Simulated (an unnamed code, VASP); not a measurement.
# One calculation of SiSn2Ge3, two programs

```
Si Sn Ge
1.0
     5.57309    0.00000    0.00000
    -2.78655    4.82644    0.00000
     0.00000    0.00000    5.22447
Si Sn Ge
1 2 3
Direct
  0.00000 0.00000 0.00000
  0.66667 0.33333 0.00000
  0.33333 0.66667 0.00000
  0.00000 0.50000 0.50000
  0.50000 0.00000 0.50000
  0.50000 0.50000 0.50000
```

Change from the starting cell: species swapped into the YbB2Ru3 type (P6/mmm, No. 191).

Alike in both runs: functional PBE; k mesh 3 × 3 × 6; occupations gaussian, width 0.1 eV; no spin polarisation.

The unnamed code relaxed the structure, and its values are those at the end. VASP's run is a single point on that final structure, the one shown.

```csv
,VASP,unnamed code
version,VASP 6.6.1,unnamed code
potentials or method,"VASP PAW PBE potentials, release 64 (Si, Sn_d, Ge_d)","scalar-relativistic, plane waves, PAW"
plane-wave cutoff (eV),520,420
valence electrons in the cell,74,74
```

|  | VASP | unnamed code | unnamed code less VASP |
| --- | --- | --- | --- |
| gap on the k mesh at the Fermi level (eV) | none | none | - |
| pressure (GPa) | 0.3 | 0.3 | +0.03 |

A gap of «none» marks a metal or a gap that the smearing closes.

The k mesh is coarse, so the values compare programs but aren't converged.

Time and hardware:

|  | unnamed code | VASP |
| --- | --- | --- |
| wall time | 209 s | not given |
| run on | 1 thread | 1 core |
| processor | Intel Xeon at 2.5 GHz (Skylake/Cascade Lake) | Intel Xeon 6975P-C (Granite Rapids) |
| launch command | `dft run input.yaml --threads 1 --pin off --max-ram 2560MiB --backend cpu --events-out ev --progress --plain --runs-dir out` | `mpirun -np 1 vasp_std > vasp.out` |

Each time is that of a single run on a host shared with other jobs, which can slow it. The unnamed code's time covers its whole relaxation, of 19 steps. The unnamed code was a development build. These times show the scale of the cost.
